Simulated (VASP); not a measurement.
Set up this calculation in VASP 6.6.1, as the native input.

| Property | Result |
| --- | --- |
| Task | single point |
| Functional | PBE |
| Potentials or basis | VASP PAW PBE potentials, release 64 (Zn, Cd, Se, S) |
| Cutoff | 500 eV |
| k mesh | 6 × 6 × 6 |
| Occupations | gaussian, width 0.1 eV |
| Spin | no spin polarisation |
| Dipole correction | no |
| Further INCAR settings | ALGO = Normal; EDIFF = 1e-06; NBANDS = 36 |

The structure of Zn2CdSeS2 lies in POSCAR:

```
Zn2CdSeS2
1.0
   -2.0002137180      6.0751512116      2.8456713987
    2.0002137180     -6.0751512116      2.8456713987
    2.0002137180      6.0751512116     -2.8456713987
Zn Cd Se S
2 1 1 2
Direct
    0.6819605390      0.0072732093      0.6746873297
    0.3325858796      0.0072732093      0.3253126703
    0.9795471725      0.9795471725      0.0000000000
    0.2835490056      0.7835490056      0.5000000000
    0.5585679770      0.7361787016      0.8223892754
    0.9137894262      0.7361787016      0.1776107246
```

These files were run (other wordings do the same):

INCAR

```
SYSTEM = Zn2CdSeS2
PREC     = Accurate       ! precision mode
ENCUT    = 500            ! plane-wave cutoff, eV
EDIFF    = 1E-6           ! SCF threshold, eV
ISMEAR   = 0              ! smearing method
SIGMA    = 0.1            ! smearing width, eV
LREAL    = .False.        ! projectors in reciprocal space
LASPH    = .True.         ! aspherical terms in the spheres
NELM     = 120            ! most SCF steps
ALGO     = Normal         ! electronic algorithm
ISIF     = 2              ! what is computed and relaxed
LWAVE    = .False.        ! write WAVECAR
LCHARG   = .True.         ! write CHGCAR
GGA      = PE             ! functional
LELF     = .True.         ! ELF
LVHAR    = .True.       
NBANDS   = 36             ! bands
GGA_COMPAT= .False.
```

KPOINTS

```
Automatic mesh
0
Gamma
  6 6 6
  0 0 0
```

Potentials or basis: VASP PAW PBE potentials, release 64 (Zn, Cd, Se, S).

Launch:

```bash
$ cat potpaw_PBE.64/Zn/POTCAR potpaw_PBE.64/Cd/POTCAR potpaw_PBE.64/Se/POTCAR potpaw_PBE.64/S/POTCAR > POTCAR
$ mpirun -np 1 vasp_std > vasp.out
```

It gave:

```json
{
  "Pressure": "0.1 GPa",
  "Largest force": "0.053 eV/Å",
  "Band gap on the k mesh": "1.11 eV"
}
```

Run time: 9.1 min on 1 thread of Oxide Virtual Turin-like Processor, on a shared host, peak memory 0.51 GiB.
